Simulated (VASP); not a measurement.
# YPt3 (P1) in VASP: further runs

Runs on YPt3. Level: PBE. Tasks: single point.

Program: VASP 6.6.1. These are calculated values, not measurements. Logs are shortened: lines on timing, memory, paths and dates and some standing lists are left out, and cuts for length are marked.

### 1 The cell of the first run

The typed cell holds 4 atoms: a = 4.144 Å, b = 4.141 Å, c = 4.146 Å, α = 89.90°, β = 90.09°, γ = 90.06°.

### 2 Single point, PBE

File INCAR:

```
SYSTEM = YPt3
PREC     = Accurate       ! precision mode
ENCUT    = 400            ! plane-wave cutoff, eV
EDIFF    = 1E-6           ! SCF threshold, eV
ISMEAR   = 0              ! smearing method
SIGMA    = 0.1            ! smearing width, eV
LREAL    = .FALSE.        ! projectors in reciprocal space
LASPH    = .TRUE.         ! aspherical terms in the spheres
NELM     = 120            ! most SCF steps
ALGO     = Normal         ! electronic algorithm
ISIF     = 2              ! what is computed and relaxed
LWAVE    = .FALSE.        ! write WAVECAR
LCHARG   = .TRUE.         ! write CHGCAR
GGA      = PE             ! functional
LELF     = .TRUE.         ! ELF
LVHAR    = .TRUE.       
NBANDS   = 28             ! bands
GGA_COMPAT= .FALSE.
```

File KPOINTS:

```
regular mesh
0
G
  4 4 4
  0 0 0
```

File POSCAR:

```
YPt3
1.0
    4.1435430000     -0.0022290000     -0.0033640000
   -0.0022290000      4.1409280000      0.0034560000
   -0.0033640000      0.0034560000      4.1462920000
Pt Y
3 1
Direct
    0.0147743348      0.5205743682      0.5132970847
    0.5414387675      0.5358707746      0.0131863435
    1.0074510271      0.9875776762      0.9914805800
    0.5037515667      0.0023115352      0.5199541257
```

Potentials or basis: VASP PAW PBE potentials, release 64 (Pt, Y_sv).

Command:

```console
cat potpaw_PBE.64/Pt/POTCAR potpaw_PBE.64/Y_sv/POTCAR > POTCAR
mpirun -np 1 vasp_std > vasp.out
```

OUTCAR:

```text
SYSTEM = YPt3
   PREC = Accurate
   ENCUT = 400
   EDIFF = 1E-6
   ISMEAR = 0
   LREAL = .FALSE.
   LASPH = .TRUE.
   NELM = 120
   ISIF = 2
   GGA = PE

 ion  position               nearest neighbor table
   1  0.015  0.521  0.513-   3 2.77   4 2.84   2 2.85   2 2.86   3 2.90   4 2.91   4 2.95   3 2.96
                             2 3.01   2 3.01   4 3.01   3 3.09
   2  0.541  0.536  0.013-   3 2.69   4 2.81   1 2.85   1 2.86   4 2.86   3 2.90   3 2.98   1 3.01
                             1 3.01   4 3.02   4 3.05   3 3.17
   3  0.007  0.988  0.991-   2 2.69   1 2.77   4 2.84   4 2.86   1 2.90   2 2.90   1 2.96   2 2.98
                             4 3.00   4 3.03   1 3.09   2 3.17
   4  0.504  0.002  0.520-   2 2.81   3 2.84   1 2.84   3 2.86   2 2.86   1 2.91   1 2.95   3 3.00
                             1 3.01   2 3.02   3 3.03   2 3.05

  LATTYP: Found a triclinic cell.
 ALAT       =     4.1409300421
 B/A-ratio  =     1.4138982243
 C/A-ratio  =     1.0012955454
 COS(alpha) =     0.0000310358
 COS(beta)  =     0.0016685461
 COS(gamma) =     0.7065023463

  Lattice vectors:

 A1 = (   0.0022290000,  -4.1409280000,  -0.0034560000)
 A2 = (  -4.1413140000,  -4.1386990000,  -0.0000920000)
 A3 = (   0.0033640000,  -0.0034560000,  -4.1462920000)

Analysis of symmetry for initial positions (statically):
=====================================================================
 Subroutine PRICEL returns:
 Original cell was already a primitive cell.

 Routine SETGRP: Setting up the symmetry group for a
 triclinic supercell.

 Subroutine GETGRP returns: Found  1 space group operations
 (whereof  1 operations were pure point group operations)
 out of a pool of  2 trial point group operations.

The static configuration has the point symmetry C_1 .

Analysis of symmetry for dynamics (positions and initial velocities):
=====================================================================
 Subroutine PRICEL returns:
 Original cell was already a primitive cell.

 Routine SETGRP: Setting up the symmetry group for a
 triclinic supercell.

 Subroutine GETGRP returns: Found  1 space group operations
 (whereof  1 operations were pure point group operations)
 out of a pool of  2 trial point group operations.

The dynamic configuration has the point symmetry C_1 .

 Subroutine INISYM returns: Found  1 space group operations
 (whereof  1 operations are pure point group operations),
 and found     1 'primitive' translations

[... 92 lines left out ...]
   ISPIN  =      1    spin polarized calculation?
   LNONCOLLINEAR =      F non collinear calculations
   LSORBIT =      F    spin-orbit coupling
   LASPH  =      T    aspherical Exc in radial PAW
   ENCUT  =  400.0 eV  29.40 Ry    5.42 a.u.   6.76  6.75  6.76*2*pi/ulx,y,z
   NELM   =    120;   NELMIN=  2; NELMDL= -5     # of ELM steps
   EDIFF  = 0.1E-05   stopping-criterion for ELM
   LREAL  =      F    real-space projection
   EDIFFG = 0.1E-04   stopping-criterion for IOM
   NSW    =      0    number of steps for IOM
   IBRION =     -1    ionic relax: 0-MD 1-quasi-New 2-CG
   NFREE  =      0    steps in history (QN), initial steepest desc. (CG)
   ISIF   =      2    stress and relaxation
   ISYM   =      2    0-nonsym 1-usesym 2-fastsym
   POTIM  = 0.5000    time-step for ionic-motion
   TEBEG  =    0.0;   TEEND  =   0.0 temperature during run
   PSTRESS=    0.0 pullay stress
   NELECT =      41.0000    total number of electrons
   NUPDOWN=      -1.0000    fix difference up-down
   EMIN   =  10.00;   EMAX   =-10.00  energy-range for DOS
   EFERMI =   0.00;   METHOD = LEGACY
   ISMEAR =     0;   SIGMA  =   0.10  broadening in eV -4-tet -1-fermi 0-gaus
   EFERMI_NEDOS =   21; number of points for ismear=-14 and -15
   IALGO  =     38    algorithm
   IMIX   =      4    mixing-type and parameters
     AMIX     =   0.40;   BMIX     =  1.00
     AMIX_MAG =   1.60;   BMIX_MAG =  1.00
  volume/ion in A,a.u.               =      17.79       120.02
  Fermi-wavevector in a.u.,A,eV,Ry     =   1.362364  2.574495 25.252905  1.856036
  Thomas-Fermi vector in A             =   2.488860
   LORBIT       =      0    0 simple, 1 ext, 2 COOP (PROOUT), +10 PAW based schemes
   GGA     = PE    functional components
   LHFCALC =     F    Hartree Fock is set to
   AEXX    =    0.0000 exact exchange contribution
   IVDW    =     0    specifies the selected vdW correction
   LEPSILON=     F    determine dielectric tensor
   LRPA    =     F    only Hartree local field effects (RPA)
 non-spin polarized calculation
 Gauss-broadening in eV      SIGMA  =   0.10
  energy-cutoff  :      400.00
  volume of cell :       71.14
 maximum number of plane-waves:      1328
   NGX = 13   NGY = 13   NGZ = 13

 number of electron      41.0000001 magnetization

 Free energy of the ion-electron system (eV)
  ---------------------------------------------------
  ext. energy  EPLUGINS =         0.00000000
  ---------------------------------------------------
  free energy    TOTEN  =       -28.37172504 eV

  energy without entropy =      -28.34965410  energy(sigma->0) =      -28.36068957

 E-fermi :   8.0855     XC(G=0): -12.3817

 val. band max:        8.0754004496   @ k =   0.5000   0.2500   0.5000
 cond. band min:       8.0862784563   @ k =   0.5000   0.5000   0.5000
 fundamental gap:      0.0108780067
 Fermi energy:         8.0854507999

 k-point     1 :       0.0000    0.0000    0.0000
  band No.  band energies     occupation
      1     -33.4513      2.00000
      2     -13.5240      2.00000
      3     -13.5205      2.00000
      4     -13.5162      2.00000
      5       0.0387      2.00000
      6       2.6637      2.00000
[... 733 lines left out ...]
     27      14.5731      0.00000
     28      14.7337      0.00000

 [... further k-points ...]
[... 5 lines left out ...]
  --------------------------------------------------------------------------------------
  -------------------------------------------------------------------------------------
  Total        0.4099452      0.2080385     -0.0871262      0.7163654      0.0902251     -0.0268155
  in kB        9.2322518      4.6851727     -1.9621436     16.1330509      2.0319318     -0.6039030
  external PRESSURE =       3.9850936 kB  Pullay stress =       0.0000000 kB

 VOLUME and BASIS-vectors are now :
 -----------------------------------------------------------------------------
  energy-cutoff  :      400.00
  volume of cell :       71.14
      direct lattice vectors                 reciprocal lattice vectors
     4.143543000 -0.002229000 -0.003364000     0.241339585  0.000129746  0.000195697
    -0.002229000  4.140928000  0.003456000     0.000129746  0.241492000 -0.000201182
    -0.003364000  0.003456000  4.146292000     0.000195697 -0.000201182  0.241179674

 POSITION                                       TOTAL-FORCE (eV/Angst)
 -----------------------------------------------------------------------------------
      0.05833      2.15740      2.13003         0.179941     -0.802622     -0.356013
      2.24224      2.21784      0.05470        -0.973954     -1.438444      0.089439
      0.02534      4.09290      4.11436         0.580913      1.307276      0.897749
      2.08556      0.01025      2.15420         0.213100      0.933789     -0.631174
 -----------------------------------------------------------------------------------
    total drift:                               -0.000042     -0.000137      0.000160

  FREE ENERGIE OF THE ION-ELECTRON SYSTEM (eV)
  ---------------------------------------------------
  free  energy   TOTEN  =       -28.3717250353 eV

  energy  without entropy=      -28.3496540954  energy(sigma->0) =      -28.36068957
```

stdout:

```text
POSCAR found type information on POSCAR PtY
 POSCAR found :  2 types and       4 ions
 scaLAPACK will be used
 LDA part: xc-table for (Slater+PW92), standard interpolation
 POSCAR, INCAR and KPOINTS ok, starting setup
 FFT: planning ... GRIDC
 FFT: planning ... GRID_SOFT
 FFT: planning ... GRID
 WAVECAR not read
 entering main loop
```

Run time: 42 s. Hardware: 1 thread of Intel Xeon (Emerald Rapids), shared host; peak memory 0.19 GiB.

Results:

| Property | Result |
| --- | --- |
| Free energy | -28.3717 eV |
| Pressure | 0.4 GPa |
| Largest force | 1.739 eV/Å |
| Band gap on the k mesh | zero (an odd number of electrons rules out a gap without spin polarisation) |

Forces in eV/Å, atoms in the order of the input:
```
Pt   0.180 -0.803 -0.356
Pt  -0.974 -1.438  0.089
Pt   0.581  1.307  0.898
Y    0.213  0.934 -0.631
```

Caveat: the k points lie up to 0.38 Å⁻¹ apart, too coarse for converged energies and pressures of a metal; spin-orbit coupling is left out, which moves the levels of the heavy elements; forces of over 1 eV/Å act on the atoms, so gaps and moduli don't describe the material at rest.

### 3 Single point, PBE

This run uses another cell than the first one, of 17.61 Å³/atom.

File INCAR:

```
  PREC = Accurate
  ENCUT = 400
  EDIFF = 1E-6
  ISMEAR = 0
  SIGMA = 0.1
  LREAL = F
  LASPH = T
  NELM = 120
  ALGO = Normal
  ISIF = 2
  LWAVE = F
  LCHARG = T
  GGA = PE
  LELF = T
  LVHAR = T
  NBANDS = 28
  GGA_COMPAT = F
```

File KPOINTS:

```
Automatic mesh
0
Gamma
  4 4 4
```

File POSCAR:

```
YPt3
1.0
    4.1300900000     -0.0022220000     -0.0033540000
   -0.0022220000      4.1274830000      0.0034440000
   -0.0033540000      0.0034440000      4.1328300000
Pt Y
3 1
Direct
    0.0174839078      0.5190994587      0.5109343628
    0.5340438232      0.5329053297      0.0113113428
    1.0120475439      0.9919370512      0.9899691437
    0.4987588445     -0.0035070616      0.5207838008
```

Potentials or basis: VASP PAW PBE potentials, release 64 (Pt, Y_sv).

Command:

```console
cat potpaw_PBE.64/Pt/POTCAR potpaw_PBE.64/Y_sv/POTCAR > POTCAR
mpirun -np 1 vasp_std > vasp.out
```

It took 91 s on 1 thread of Intel Xeon 8481C, shared host; peak memory 0.19 GiB.

Results (log left out):

* Free energy: -28.4055 eV
* Pressure: 1.5 GPa
* Largest force: 1.528 eV/Å
* Band gap on the k mesh: zero (an odd number of electrons rules out a gap without spin polarisation)

Forces on the atoms (eV/Å):
```
Pt  -0.111 -0.843 -0.356
Pt  -0.613 -1.393  0.138
Pt   0.167  1.133  0.972
Y    0.557  1.102 -0.754
```

Stress tensor (GPa, compression positive):
```
 1.90  1.13 -0.25
 1.13  1.55  0.04
-0.25  0.04  1.12
```

Levels at points of the mesh, in eV from the Fermi level:
```tsv
k point	band 18	band 19	band 20	band 21	band 22	band 23	band 24	band 25
(0.00, 0.00, 0.00)	0.24	0.26	0.28	2.67	2.79	2.90	3.84	3.96
(0.50, 0.00, 0.00)	-1.74	-1.57	-0.81	0.25	2.22	2.28	3.23	4.28
(0.00, 0.50, 0.00)	-1.71	-1.54	-0.84	0.26	2.24	2.29	3.32	4.31
(0.50, 0.50, 0.00)	-2.00	-1.63	-1.42	-0.90	1.64	1.67	3.22	3.28
(0.00, 0.00, 0.50)	-1.72	-1.59	-0.82	0.22	2.26	2.42	3.33	4.31
(0.50, 0.00, 0.50)	-1.98	-1.66	-1.22	-0.90	1.62	1.66	3.21	3.27
(0.00, 0.50, 0.50)	-1.92	-1.63	-1.33	-0.93	1.66	1.68	3.12	3.16
(0.50, 0.50, 0.50)	-0.16	-0.08	0.00	1.26	1.28	1.33	2.48	2.50
```

Caveat: the k points lie up to 0.38 Å⁻¹ apart, too coarse for converged energies and pressures of a metal; spin-orbit coupling is left out, which moves the levels of the heavy elements; forces of over 1 eV/Å act on the atoms, so gaps and moduli don't describe the material at rest.

### 4 Single point, PBE

File INCAR:

```
  PREC = Accurate
  ENCUT = 400
  EDIFF = 1E-6
  ISMEAR = 0
  SIGMA = 0.1
  LREAL = False
  LASPH = True
  NELM = 120
  ALGO = Normal
  ISIF = 2
  LWAVE = False
  LCHARG = False
  GGA = PE
  NBANDS = 28
  GGA_COMPAT = False
```

File KPOINTS:

```
regular mesh
0
Gamma
  4 4 4
```

File POSCAR:

```
YPt3
1.0
    4.1439820000     -0.0022300000     -0.0033650000
   -0.0022300000      4.1413660000      0.0034560000
   -0.0033650000      0.0034560000      4.1467310000
Pt Y
3 1
Direct
    0.0134273446      0.5208025241      0.5142005328
    0.5477956668      0.5403025741      0.0150099070
    1.0029912666      0.9839878415      0.9935993928
    0.5120828423      0.0118398926      0.5158032291
```

Command:

```console
cat potpaw_PBE.64/Pt/POTCAR potpaw_PBE.64/Y_sv/POTCAR > POTCAR
mpirun -np 1 vasp_std > vasp.out
```

Wall time 47 s (1 thread of Intel Xeon 8481C, shared host); peak memory 0.19 GiB.

Results (log left out):

```
Free energy            : -28.3225 eV
Pressure               : 1.0 GPa
Largest force          : 2.063 eV/Å
Band gap on the k mesh : zero (an odd number of electrons rules out a gap without spin polarisation)
```

Forces on the atoms (eV/Å):
```
Pt   0.459 -0.676 -0.315
Pt  -1.353 -1.557 -0.032
Pt   1.082  1.545  0.763
Y   -0.188  0.687 -0.417
```

Stress tensor (GPa, compression positive):
```
1.66 2.39 0.13
2.39 1.18 0.33
0.13 0.33 0.06
```

Levels at points of the mesh, in eV from the Fermi level:
```tsv
k point	band 17	band 18	band 19	band 20	band 21	band 22	band 23	band 24	band 25	band 26
(0.00, 0.00, 0.00)	-0.20	0.13	0.19	0.24	2.73	2.81	2.94	3.67	3.79	6.20
(0.50, 0.00, 0.00)	-1.68	-1.64	-1.38	-0.87	0.17	2.16	2.26	3.17	4.18	5.55
(0.00, 0.50, 0.00)	-1.73	-1.64	-1.34	-0.88	0.18	2.19	2.22	3.21	4.20	5.51
(0.50, 0.50, 0.00)	-2.15	-1.86	-1.55	-1.43	-0.97	1.57	1.63	3.15	3.25	4.46
(0.00, 0.00, 0.50)	-1.79	-1.64	-1.50	-0.87	0.09	2.22	2.52	3.29	4.24	5.46
(0.50, 0.00, 0.50)	-2.03	-1.84	-1.64	-1.12	-0.93	1.55	1.60	3.06	3.15	4.39
(0.00, 0.50, 0.50)	-2.06	-1.81	-1.60	-1.17	-0.97	1.59	1.61	3.02	3.10	4.39
(0.50, 0.50, 0.50)	-0.34	-0.25	-0.08	0.00	1.20	1.22	1.36	2.36	2.40	2.44
```

Caveat: the k points lie up to 0.38 Å⁻¹ apart, too coarse for converged energies and pressures of a metal; spin-orbit coupling is left out, which moves the levels of the heavy elements; forces of over 1 eV/Å act on the atoms, so gaps and moduli don't describe the material at rest.

### 5 Summary

```tsv
cell	gap on the mesh (eV)	pressure (GPa)	largest force (eV/Å)
a = 4.144, b = 4.141, c = 4.146 Å, angles 89.9, 90.1, 90.1°, 4 atoms, atomic positions A	none	0.4	1.74
a = 4.130, b = 4.127, c = 4.133 Å, angles 89.9, 90.1, 90.1°, 4 atoms, atomic positions B	none	1.5	1.53
a = 4.144, b = 4.141, c = 4.147 Å, angles 89.9, 90.1, 90.1°, 4 atoms, atomic positions C	none	1.0	2.06
```

Alike in all rows: task single point; level PBE; potentials or basis VASP PAW PBE potentials, release 64 (Pt, Y_sv); no spin polarisation; k mesh 4 × 4 × 4; cutoff (eV) 400; smearing gaussian 0.1 eV.

Caveats: all runs use coarse meshes; spin-orbit coupling is left out, which moves the levels of the heavy elements; forces of over 1 eV/Å act on the atoms, so gaps and moduli don't describe the material at rest.

Absolute energies hang on the potentials; compare differences alone.
